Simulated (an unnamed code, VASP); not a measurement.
## One calculation of PdPtCl4, two programs

```
Pd Pt Cl
1.0
     0.00000    3.96152    3.96152
     3.96152    0.00000    3.96152
     3.96152    3.96152    0.00000
Pd Pt Cl
1 1 4
Direct
  0.75000 0.75000 0.75000
  0.00000 0.00000 0.00000
  0.87551 0.37483 0.37483
  0.37483 0.37483 0.37483
  0.37483 0.87551 0.37483
  0.37483 0.37483 0.87551
```

Change from the starting cell: species swapped into the TbCu4Ag type (F-43m, No. 216).

Alike in both runs: functional PBE; k mesh 8 × 8 × 8; occupations gaussian, width 0.1 eV; collinear spin.

The unnamed code relaxed the structure, and its values are those at the end. VASP's run is a single point on that final structure, the one shown.

|  | VASP | unnamed code |
| --- | --- | --- |
| version | VASP 6.6.1 | unnamed code |
| potentials or method | VASP PAW PBE potentials, release 64 (Pd, Pt, Cl) | scalar-relativistic, plane waves, PAW |
| plane-wave cutoff (eV) | 520 | 420 |
| valence electrons in the cell | 48 | 64 |

```csv
,VASP,unnamed code,unnamed code less VASP
gap on the k mesh at the Fermi level (eV),none,none,-
pressure (GPa),-0.1,0.0,+0.11
net moment per atom (μB),0.11,0.11,+0.001
size of the moment on the site where the two differ most (μB),0.31,0.30,-0.004
```

Site moments also hang on the region over which each program counts them. A gap of «none» marks a metal or a gap that the smearing closes. VASP's potentials hold 48 valence electrons a cell and the unnamed code's 64, so a difference there can come from the potentials and not from the codes.

Neither program's run includes spin-orbit coupling.

How long it took:

- unnamed code: 210 s of wall time on 1 thread of an Arm Neoverse V1, started by `dft run input.yaml --threads 1 --pin off --max-ram 2048MiB --backend cpu --events-out ev --progress --plain --runs-dir out`.

Each time is that of a single run on a host shared with other jobs, which can slow it. The unnamed code's time covers its whole relaxation, of 5 steps. The unnamed code was a development build. These times show the scale of the cost.
